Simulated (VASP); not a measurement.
# GaN (R3m) in VASP: notebook, part 2 of 2

VASP 6.6.1.

### 4 Single point, r2SCAN

The input, POSCAR:

```
GaN
1.0
    0.8811465666      2.7693177807      2.7693177807
    2.7693177807      0.8811465666      2.7693177807
    2.7693177807      2.7693177807      0.8811465666
Ga N
1 1
Direct
    0.0000000000      0.0000000000      0.0000000000
    0.7500000000      0.7500000000      0.7500000000
```

The input, INCAR.step1:

```
SYSTEM = GaN
PREC     = Accurate       ! precision mode
ENCUT    = 520            ! plane-wave cutoff, eV
ISMEAR   = 0              ! smearing method
SIGMA    = 0.05           ! smearing width, eV
LREAL    = .False.        ! projectors in reciprocal space
LASPH    = .True.         ! aspherical terms in the spheres
NELM     = 100            ! most SCF steps
NBANDS   = 16             ! bands
GGA      = PE             ! functional
ALGO     = Normal         ! electronic algorithm
EDIFF    = 1E-4           ! SCF threshold, eV
LWAVE    = .True.         ! write WAVECAR
LCHARG   = .False.        ! write CHGCAR
```

The input, INCAR.step2:

```
SYSTEM = GaN
PREC     = Accurate       ! precision mode
ENCUT    = 520            ! plane-wave cutoff, eV
EDIFF    = 1E-7           ! SCF threshold, eV
ISMEAR   = 0              ! smearing method
SIGMA    = 0.05           ! smearing width, eV
LREAL    = .False.        ! projectors in reciprocal space
LASPH    = .True.         ! aspherical terms in the spheres
NELM     = 100            ! most SCF steps
ALGO     = Normal         ! electronic algorithm
ISIF     = 2              ! what is computed and relaxed
LWAVE    = .False.        ! write WAVECAR
LCHARG   = .False.        ! write CHGCAR
METAGGA  = R2SCAN         ! meta-GGA
LMIXTAU  = .True.       
NBANDS   = 16             ! bands
ISTART   = 1
```

The input, KPOINTS:

```
Automatic mesh
0
Gamma
  12 12 12
  0 0 0
```

Potentials or basis: VASP PAW PBE potentials, release 64 (Ga_d, N).

Started as:

```console
$ cat potpaw_PBE.64/Ga_d/POTCAR potpaw_PBE.64/N/POTCAR > POTCAR
$ cp INCAR.step1 INCAR
$ mpirun -np 1 vasp_std > vasp.out
$ cp INCAR.step2 INCAR
$ mpirun -np 1 vasp_std > vasp.out
```

OUTCAR:

```text
SYSTEM = GaN
   PREC = Accurate
   ENCUT = 520
   EDIFF = 1E-7
   ISMEAR = 0
   LREAL = .False.
   LASPH = .True.
   NELM = 100
   ISIF = 2
   METAGGA = R2SCAN
   ISTART = 1

 ion  position               nearest neighbor table
   1  0.000  0.000  0.000-   2 1.80   2 1.80   2 1.80
   2  0.750  0.750  0.750-   1 1.80   1 1.80   1 1.80

  LATTYP: Found a trigonal (rhomboedric) cell.
 ALAT       =     4.0143070651
 COS(alpha) =     0.7787610620

  Lattice vectors:

 A1 = (   0.8811465666,   2.7693177807,   2.7693177807)
 A2 = (   2.7693177807,   0.8811465666,   2.7693177807)
 A3 = (   2.7693177807,   2.7693177807,   0.8811465666)

Analysis of symmetry for initial positions (statically):
=====================================================================
 Subroutine PRICEL returns:
 Original cell was already a primitive cell.

 Routine SETGRP: Setting up the symmetry group for a
 trigonal (rhombohedral) supercell.

 Subroutine GETGRP returns: Found  6 space group operations
 (whereof  6 operations were pure point group operations)
 out of a pool of 12 trial point group operations.

The static configuration has the point symmetry C_3v.

Analysis of symmetry for dynamics (positions and initial velocities):
=====================================================================
 Subroutine PRICEL returns:
 Original cell was already a primitive cell.

 Routine SETGRP: Setting up the symmetry group for a
 trigonal (rhombohedral) supercell.

 Subroutine GETGRP returns: Found  6 space group operations
 (whereof  6 operations were pure point group operations)
 out of a pool of 12 trial point group operations.

The dynamic configuration has the point symmetry C_3v.

 Subroutine INISYM returns: Found  6 space group operations
 (whereof  6 operations are pure point group operations),
 and found     1 'primitive' translations
[... 105 lines left out ...]
   PSTRESS=    0.0 pullay stress
   NELECT =      18.0000    total number of electrons
   NUPDOWN=      -1.0000    fix difference up-down
   EMIN   =  10.00;   EMAX   =-10.00  energy-range for DOS
   EFERMI =   0.00;   METHOD = LEGACY
   ISMEAR =     0;   SIGMA  =   0.05  broadening in eV -4-tet -1-fermi 0-gaus
   EFERMI_NEDOS =   21; number of points for ismear=-14 and -15
   IALGO  =     38    algorithm
   IMIX   =      4    mixing-type and parameters
     AMIX     =   0.40;   BMIX     =  1.00
     AMIX_MAG =   1.60;   BMIX_MAG =  1.00
  volume/ion in A,a.u.               =      11.44        77.23
  Fermi-wavevector in a.u.,A,eV,Ry     =   1.511117  2.855596 31.068543  2.283473
  Thomas-Fermi vector in A             =   2.621216
   LORBIT       =      0    0 simple, 1 ext, 2 COOP (PROOUT), +10 PAW based schemes
   METAGGA = R2SCAN    functional components
   LHFCALC =     F    Hartree Fock is set to
   AEXX    =    0.0000 exact exchange contribution
   IVDW    =     0    specifies the selected vdW correction
   LEPSILON=     F    determine dielectric tensor
   LRPA    =     F    only Hartree local field effects (RPA)
 non-spin polarized calculation
 Gauss-broadening in eV      SIGMA  =   0.05
  energy-cutoff  :      520.00
  volume of cell :       22.89
 maximum number of plane-waves:       631
 NGX is ok and might be reduce to    30
   NGX = 15   NGY = 15   NGZ = 15

 number of electron      17.9999996 magnetization

 Free energy of the ion-electron system (eV)
  ---------------------------------------------------
  ext. energy  EPLUGINS =         0.00000000
  ---------------------------------------------------
  free energy    TOTEN  =       -18.19487437 eV

  energy without entropy =      -18.19315739  energy(sigma->0) =      -18.19401588

 E-fermi :   5.8603     XC(G=0): -12.5406

 val. band max:        5.8590784406   @ k =   0.4167   0.2500   0.2500
 cond. band min:       5.8683269136   @ k =   0.4167   0.3333   0.2500
 fundamental gap:      0.0092484730
 Fermi energy:         5.8602616987

 k-point     1 :       0.0000    0.0000    0.0000
  band No.  band energies     occupation
      1     -13.0567      2.00000
      2      -9.5412      2.00000
      3      -9.5412      2.00000
      4      -9.3588      2.00000
      5      -9.0343      2.00000
      6      -9.0342      2.00000
[... 433 lines left out ...]
      3      -9.3495      2.00000
      4      -8.9911      2.00000
      5      -8.9572      2.00000
      6      -6.6541      2.00000
[... 8 lines left out ...]
     15      24.5831      0.00000
     16      27.2734      0.00000

 [... further k-points ...]
[... 5 lines left out ...]
  --------------------------------------------------------------------------------------
  -------------------------------------------------------------------------------------
  Total        7.1217664      7.1217664      7.1217664     -5.0027322     -5.0027322     -5.0027322
  in kB      498.5345656    498.5345656    498.5345656   -350.1989236   -350.1989236   -350.1989236
  external PRESSURE =     498.5345656 kB  Pullay stress =       0.0000000 kB

 VOLUME and BASIS-vectors are now :
 -----------------------------------------------------------------------------
  energy-cutoff  :      520.00
  volume of cell :       22.89
      direct lattice vectors                 reciprocal lattice vectors
     0.881146567  2.769317781  2.769317781    -0.301152484  0.228460505  0.228460505
     2.769317781  0.881146567  2.769317781     0.228460505 -0.301152484  0.228460505
     2.769317781  2.769317781  0.881146567     0.228460505  0.228460505 -0.301152484

 POSITION                                       TOTAL-FORCE (eV/Angst)
 -----------------------------------------------------------------------------------
      0.00000      0.00000      0.00000        -0.546243     -0.546243     -0.546243
      4.81484      4.81484      4.81484         0.546243      0.546243      0.546243
 -----------------------------------------------------------------------------------
    total drift:                                0.003545      0.003545      0.003545

  FREE ENERGIE OF THE ION-ELECTRON SYSTEM (eV)
  ---------------------------------------------------
  free  energy   TOTEN  =       -18.1948743706 eV

  energy  without entropy=      -18.1931573897  energy(sigma->0) =      -18.19401588
```

OSZICAR.step1:

```text
N       E                     dE             d eps       ncg     rms          rms(c)
DAV:   1     0.823898190426E+02    0.82390E+02   -0.94214E+03  6888   0.202E+03
DAV:   2    -0.587607185157E+01   -0.88266E+02   -0.81465E+02  7112   0.324E+02
DAV:   3    -0.113980542298E+02   -0.55220E+01   -0.54908E+01  6824   0.699E+01
DAV:   4    -0.114627385183E+02   -0.64684E-01   -0.64677E-01  7672   0.810E+00
DAV:   5    -0.114636304993E+02   -0.89198E-03   -0.89198E-03  7080   0.839E-01    0.913E+00
DAV:   6    -0.870533950293E+01    0.27583E+01   -0.95932E+00  9160   0.555E+01    0.340E+00
DAV:   7    -0.862800373160E+01    0.77336E-01   -0.65484E-01  6536   0.123E+01    0.207E+00
DAV:   8    -0.861327411215E+01    0.14730E-01   -0.12945E-01  7064   0.313E+00    0.441E-01
DAV:   9    -0.861165703390E+01    0.16171E-02   -0.75323E-03  7960   0.154E+00    0.267E-01
DAV:  10    -0.861173719076E+01   -0.80157E-04   -0.13686E-03  7064   0.342E-01    0.342E-02
DAV:  11    -0.861171067557E+01    0.26515E-04   -0.71555E-05  4736   0.102E-01
   1 F= -.86117107E+01 E0= -.86108601E+01  d E =-.170110E-02
```

It took 5.1 min on 1 thread of Intel Xeon Platinum 8559C (Emerald Rapids), shared host; peak memory 0.22 GiB.

Results:

```
Free energy            : -18.1949 eV
Pressure               : 49.9 GPa
Largest force          : 0.946 eV/Å
Band gap on the k mesh : zero (band 9 reaches 6.40 eV, above the bottom of band 10 at 5.36 eV)
```

Forces in eV/Å, atoms in the order of the input:
```
Ga  -0.546 -0.546 -0.546
N    0.546  0.546  0.546
```

Levels at points of the mesh, in eV from the Fermi level:
```
           k point  band 6  band 7  band 8  band 9  band 10  band 11  band 12  band 13
(0.00, 0.00, 0.00)  -14.89   -5.20   -2.54    0.54     0.54    10.64    14.90    16.12
(0.50, 0.00, 0.00)  -12.87   -7.96   -2.82   -1.34     1.62     5.31    10.81    13.03
(0.50, 0.50, 0.00)  -12.86   -7.60   -3.95   -1.53     1.38     6.04    10.84    14.66
(0.50, 0.50, 0.50)  -14.89   -8.67    0.47    0.47     2.77     9.33    15.42    16.24
```

Caveat: the PAW data sets were made with another functional, which shifts forces and pressure a little.

### 5 Single point, r2SCAN

The input, POSCAR:

```
GaN
1.0
    0.1171426800      2.3135679298      2.3135679298
    2.3135679298      0.1171426800      2.3135679298
    2.3135679298      2.3135679298      0.1171426800
Ga N
1 1
Direct
    0.0000000000      0.0000000000      0.0000000000
    0.7500000000      0.7500000000      0.7500000000
```

The input, INCAR.step1:

```
  PREC = Accurate
  ENCUT = 520
  ISMEAR = 0
  SIGMA = 0.05
  LREAL = False
  LASPH = True
  NELM = 60
  NBANDS = 16
  GGA = PE
  ALGO = Normal
  EDIFF = 1E-4
  LWAVE = True
  LCHARG = False
```

The input, INCAR.step2:

```
  PREC = Accurate
  ENCUT = 520
  EDIFF = 1E-6
  ISMEAR = 0
  SIGMA = 0.05
  LREAL = False
  LASPH = True
  NELM = 60
  ALGO = Normal
  ISIF = 2
  LWAVE = False
  LCHARG = True
  METAGGA = R2SCAN
  LMIXTAU = True
  LELF = True
  LVHAR = True
  NBANDS = 16
  ISTART = 1
```

The input, KPOINTS:

```
regular mesh
0
Gamma
  12 12 12
```

Potentials or basis: VASP PAW PBE potentials, release 64 (Ga_d, N).

Started as:

```console
$ cat potpaw_PBE.64/Ga_d/POTCAR potpaw_PBE.64/N/POTCAR > POTCAR
$ cp INCAR.step1 INCAR
$ mpirun -np 1 vasp_std > vasp.out
$ cp INCAR.step2 INCAR
$ mpirun -np 1 vasp_std > vasp.out
```

OUTCAR:

```text
PREC = Accurate
   ENCUT = 520
   EDIFF = 1E-6
   ISMEAR = 0
   LREAL = False
   LASPH = True
   NELM = 60
   ISIF = 2
   METAGGA = R2SCAN
   ISTART = 1

 ion  position               nearest neighbor table
   1  0.000  0.000  0.000-   2 1.92   2 1.92   2 1.92   2 2.05
   2  0.750  0.750  0.750-   1 1.92   1 1.92   1 1.92   1 2.05

  LATTYP: Found a trigonal (rhomboedric) cell.
 ALAT       =     3.2739754946
 COS(alpha) =     0.5499279885

  Lattice vectors:

 A1 = (   0.1171426800,   2.3135679298,   2.3135679298)
 A2 = (   2.3135679298,   0.1171426800,   2.3135679298)
[... 625 lines left out ...]
      4      -8.4680      2.00000
      5      -8.4475      2.00000
      6      -7.0689      2.00000
[... 8 lines left out ...]
     15      24.1882      0.00000
     16      26.0704      0.00000

 [... further k-points ...]
[... 5 lines left out ...]
  --------------------------------------------------------------------------------------
  -------------------------------------------------------------------------------------
  Total        0.1974933      0.1974933      0.1974933     -1.3617779     -1.3617779     -1.3617779
  in kB       13.8248326     13.8248326     13.8248326    -95.3265374    -95.3265374    -95.3265374
  external PRESSURE =      13.8248326 kB  Pullay stress =       0.0000000 kB

 VOLUME and BASIS-vectors are now :
 -----------------------------------------------------------------------------
  energy-cutoff  :      520.00
  volume of cell :       22.89
      direct lattice vectors                 reciprocal lattice vectors
     0.117142680  2.313567930  2.313567930    -0.233263426  0.222021815  0.222021815
     2.313567930  0.117142680  2.313567930     0.222021815 -0.233263426  0.222021815
     2.313567930  2.313567930  0.117142680     0.222021815  0.222021815 -0.233263426

 POSITION                                       TOTAL-FORCE (eV/Angst)
 -----------------------------------------------------------------------------------
      0.00000      0.00000      0.00000        -0.297025     -0.297025     -0.297025
      3.55821      3.55821      3.55821         0.297025      0.297025      0.297025
 -----------------------------------------------------------------------------------
    total drift:                                0.002459      0.002459      0.002459

  FREE ENERGIE OF THE ION-ELECTRON SYSTEM (eV)
  ---------------------------------------------------
  free  energy   TOTEN  =       -21.7894891104 eV

  energy  without entropy=      -21.7894891104  energy(sigma->0) =      -21.78948911
```

OUTCAR.step1:

```text
PREC = Accurate
   ENCUT = 520
   ISMEAR = 0
   LREAL = False
   LASPH = True
[... 678 lines left out ...]
      0.00000      0.00000      0.00000        -0.300931     -0.300931     -0.300931
      3.55821      3.55821      3.55821         0.300931      0.300931      0.300931
 -----------------------------------------------------------------------------------
    total drift:                               -0.001017     -0.001017     -0.001016

  FREE ENERGIE OF THE ION-ELECTRON SYSTEM (eV)
  ---------------------------------------------------
  free  energy   TOTEN  =       -12.0400177636 eV

  energy  without entropy=      -12.0400177636  energy(sigma->0) =      -12.04001776
```

It took 90 s on 1 thread of Intel Xeon Platinum 8559C (Emerald Rapids), shared host; peak memory 0.19 GiB.

What came out:

```
Free energy            : -21.7895 eV
Pressure               : 1.4 GPa
Largest force          : 0.514 eV/Å
Band gap on the k mesh : 1.83 eV, direct
```

Forces on the atoms (eV/Å):
```
Ga  -0.297 -0.297 -0.297
N    0.297  0.297  0.297
```

Stress tensor (GPa, compression positive):
```
 1.38 -9.53 -9.53
-9.53  1.38 -9.53
-9.53 -9.53  1.38
```

Caveat: the PAW data sets were made with another functional, which shifts forces and pressure a little.

### 6 Summary

```csv
cell,gap on the mesh (eV),pressure (GPa),largest force (eV/Å)
"a = 3.037 Å, angles 67.3°, 2 atoms",1.42,8.1,3.11
"a = 3.411 Å, angles 52.2°, 2 atoms",0.82,8.4,0.61
"a = 4.014 Å, angles 38.9°, 2 atoms",none,49.9,0.95
"a = 3.274 Å, angles 56.6°, 2 atoms",1.83,1.4,0.51
```

Alike in all rows: task single point; level r2SCAN; potentials or basis VASP PAW PBE potentials, release 64 (Ga_d, N); no spin polarisation; k mesh 12 × 12 × 12; cutoff (eV) 520; smearing gaussian 0.05 eV.

Caveats: the PAW data sets were made with another functional, which shifts forces and pressure a little.

Total energies depend on the potentials used, so only differences within one code and one set of settings carry meaning.
